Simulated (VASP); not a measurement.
Here is a VASP 6.6.1 calculation.

INCAR

```
SYSTEM = LiH16ClO8
ALGO = Normal ; EDIFF = 1E-6
ENCUT = 650 ; GGA = PE
GGA_COMPAT = .FALSE. ; ISIF = 2
ISMEAR = -1 ; IVDW = 12
LASPH = .TRUE. ; LCHARG = .FALSE.
LREAL = .FALSE. ; LWAVE = .FALSE.
NBANDS = 56 ; NELM = 120
PREC = Accurate ; SIGMA = 0.05
```

KPOINTS

```
k-points
0
G
  1 1 1
  0 0 0
```

File POSCAR:

```
LiH16ClO8
1.0
    6.6673930000      0.2555070000     -0.1600750000
    0.2555070000      6.7686190000      0.0292700000
   -0.1600750000      0.0292700000      6.5246420000
O H Li Cl
8 16 1 1
Direct
    0.8288527154      1.0148711847      0.3397999950
   -0.0145506341      0.1182135899      0.9045110361
    0.4520137148      0.0738333336     -0.0561111255
    0.7880358501      0.6491584535      0.0425378083
    0.5738151360      0.3074158501      0.5297387038
    0.4691523445      0.7977306804      0.2901691747
    0.3663225384      0.5936758848      0.8177708734
    0.8640093247      0.4831401210      0.6917720208
    0.7459074554      0.9070999415      0.3075341637
    0.8800425262      1.0579874568      0.2162272680
   -0.0123404750      0.2455842455      0.8331700571
   -0.0789623672      0.0361419644      0.8043816387
    0.4872763257      0.1311955658     -0.1850123480
    0.3065502325      0.0405470002     -0.0571549799
    0.8892648469      0.5663359811      0.1391911489
    0.8352046282      0.6207279013     -0.0878474750
    0.4403573920      0.3459074775      0.4567707313
    0.6544141376      0.2093864753      0.4487643308
    0.3798178662      0.6870871555      0.3014247071
    0.3797491764      0.9088140428      0.3401240041
    0.2672335014      0.5319994342      0.9025791422
    0.4078315149      0.4778481523      0.7319477474
    0.9619654185      0.4932333399      0.5911358316
    0.7413932651      0.4427660351      0.6134005153
    0.5224405292      0.7301482759      1.0118652070
    0.1604357782      0.4762521974      0.3121921257
```

Potentials or basis: VASP PAW PBE potentials, release 64 (O, H, Li_sv, Cl).

Run with:

```bash
$ cat potpaw_PBE.64/O/POTCAR potpaw_PBE.64/H/POTCAR potpaw_PBE.64/Li_sv/POTCAR potpaw_PBE.64/Cl/POTCAR > POTCAR
$ mpirun -np 1 vasp_gam > vasp.out
```

Task: Estimate the largest force.

Result: 3.359 eV/Å.

Task: Predict the pressure.

Result: -0.1 GPa.

Task: Predict the dispersion energy per atom.

Result: -0.040 eV.

Stress tensor (GPa, compression positive):
```
-1.05  0.85 -0.75
 0.85 -1.05  0.66
-0.75  0.66  1.71
```

Caveat: the k points lie up to 0.96 Å⁻¹ apart, too coarse for converged energies, forces and pressures; the atoms stand as in a frame of molecular dynamics.

The PBE+D3(BJ) single point behind this (26 atoms in its input) needed 40 s of wall time on one MPI rank of Intel Xeon 8481C. The host was shared, so the time is rough.
